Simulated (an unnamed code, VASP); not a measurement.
Two plane-wave programs on Hf2Ti

INCAR

```
PREC = Accurate
ENCUT = 600
EDIFF = 1E-7
ISMEAR = 0
SIGMA = 0.1
LREAL = F
LASPH = T
NELM = 100
ALGO = Normal
ISIF = 3
LWAVE = F
LCHARG = F
GGA = PE
IBRION = 2
NSW = 90
EDIFFG = -0.04
```

KPOINTS

```
regular mesh
0
Gamma
  6 6 4
```

POSCAR

```
Hf2Ti
1.0
    3.7752501940      0.0000000000      0.0000000000
   -1.8876250970      3.2694625737      0.0000000000
    0.0000000000      0.0000000000      4.0762668208
Hf Ti
2 1
Direct
    0.3333333333      0.6666666667      0.5000000000
    0.6666666667      0.3333333333      0.5000000000
    0.0000000000      0.0000000000      0.0000000000
```

Input for the unnamed code:

```yaml
crystal:
  lattice:
    - [3.775250194, 0.0, 0.0]
    - [-1.887625097, 3.2694625737, 0.0]
    - [0.0, 0.0, 4.0762668208]
  atoms:
    - { symbol: Hf, position: [0.3333333333, 0.6666666667, 0.5] }
    - { symbol: Hf, position: [0.6666666667, 0.3333333333, 0.5] }
    - { symbol: Ti, position: [0.0, 0.0, 0.0] }
basis:
  ecutwfc: 420
kpoints:
  mp_grid: { grid: [6, 6, 4] }
hamiltonian:
  xc: pbe
scf:
  occupations: { method: gaussian, width: 0.1 }
  lower_state_search: "off"
output:
  forces: true
  stress: true
  eigenvalues: true
relax:
  adjacent_minimum: "off"
  f_tol: 0.04
  max_steps: 70
  cell: { stress_tol: 0.4 }
```

Alike in both runs: task relaxation of cell and atoms; functional PBE; k mesh 6 × 6 × 4; occupations gaussian, width 0.1 eV; no spin polarisation.

|  | VASP | unnamed code |
| --- | --- | --- |
| version | VASP 6.6.1 | unnamed code |
| potentials or method | VASP PAW PBE potentials, release 64 (Hf_pv, Ti_sv), cutoff 600 eV | scalar-relativistic, plane waves, PAW |
| valence electrons in the cell | 32 | 64 |

The unnamed code gave:

* gap on the k mesh at the Fermi level, each at its own relaxed structure (eV): none
* relaxed volume (Å³/atom): 20.43
* relaxed cell length with the largest relative difference (Å): 4.872

Q: Estimate VASP's values.

A: gap on the k mesh at the Fermi level, each at its own relaxed structure (eV): none; relaxed volume (Å³/atom): 20.38; relaxed cell length with the largest relative difference (Å): 4.866.

A gap of «none» marks a metal or a gap that the smearing closes. VASP's potentials hold 32 valence electrons a cell and the unnamed code's 64, so a difference there can come from the potentials and not from the codes.

The k mesh is coarse, so the values compare programs but aren't converged. Neither program's run includes spin-orbit coupling. Noted on VASP's run: the volume moved by over 15 %.

How long it took:

- unnamed code: 51 s of wall time on 1 thread of an Arm Neoverse V1, started by `dft run input.yaml --threads 1 --pin off --max-ram 2560MiB --backend cpu --events-out ev --progress --plain --runs-dir out`.

Each time is that of a single run on a shared host, so it is rough. The unnamed code's time covers its whole relaxation, of 14 steps. The unnamed code was a development build.
